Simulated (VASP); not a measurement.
**BaTiO3: single point with PBE**

Crystal: BaTiO3.

```
Ba Ti O
1.0
     3.96847    0.00000    0.00000
     0.00000    3.96847    0.00000
     0.00000    0.00000    4.49212
Ba Ti O
1 1 3
Direct
  0.00000 0.00000 0.96507
  0.50000 0.50000 0.45955
  0.50000 0.50000 0.06244
  0.50000 0.00000 0.52797
  0.00000 0.50000 0.52797
```

| Item | Value |
| --- | --- |
| Program | VASP 6.6.1 |
| Task | single point |
| Functional | PBE |
| Potentials or basis | VASP PAW PBE potentials, release 64 (Ba_sv, Ti_sv, O) |
| Cutoff | 600 eV |
| k mesh | 8 × 8 × 8 |
| Occupations | gaussian, width 0.02 eV |
| Spin | no spin polarisation |

```
Pressure               : -1.9 GPa
Largest force          : 0.090 eV/Å
Band gap on the k mesh : 1.80 eV (least direct gap 2.51 eV)
```

Forces in eV/Å, atoms in the order of the input:
```
Ba   0.000  0.000  0.090
Ti   0.000  0.000  0.090
O    0.000  0.000 -0.088
O    0.000  0.000 -0.046
O    0.000  0.000 -0.046
```

Stress tensor (GPa, compression positive):
```
-1.94  0.00  0.00
 0.00 -1.94  0.00
 0.00  0.00 -1.81
```

Levels at points of the mesh, in eV from the valence-band top:
```
           k point  band 16  band 17  band 18  band 19  band 20  band 21  band 22  band 23  band 24  band 25
(0.00, 0.00, 0.00)    -2.19    -1.64    -1.58    -0.71    -0.71     1.80     2.86     2.86     3.83     4.23
(0.50, 0.00, 0.00)    -2.16    -2.08    -2.04    -1.93    -1.73     2.84     3.27     3.41     3.98     5.06
(0.50, 0.50, 0.00)    -3.28    -2.39    -1.22    -1.22    -0.03     3.34     3.46     3.46     3.83     7.07
(0.00, 0.00, 0.50)    -2.41    -2.24    -2.05    -0.74    -0.74     1.88     3.37     3.37     4.02     5.41
(0.50, 0.00, 0.50)    -2.50    -2.03    -1.52    -1.31    -0.87     3.36     3.37     3.38     4.65     6.13
(0.50, 0.50, 0.50)    -2.81    -2.81    -0.91    -0.91     0.00     3.65     3.65     3.86     5.17     6.05
```

Run time: 5.1 min on 1 thread of Oxide Virtual Turin-like Processor (shared host), peak memory 0.28 GiB.

Caveat: spin-orbit coupling is left out, which moves the levels of the heavy elements. A k mesh can miss the band edges.
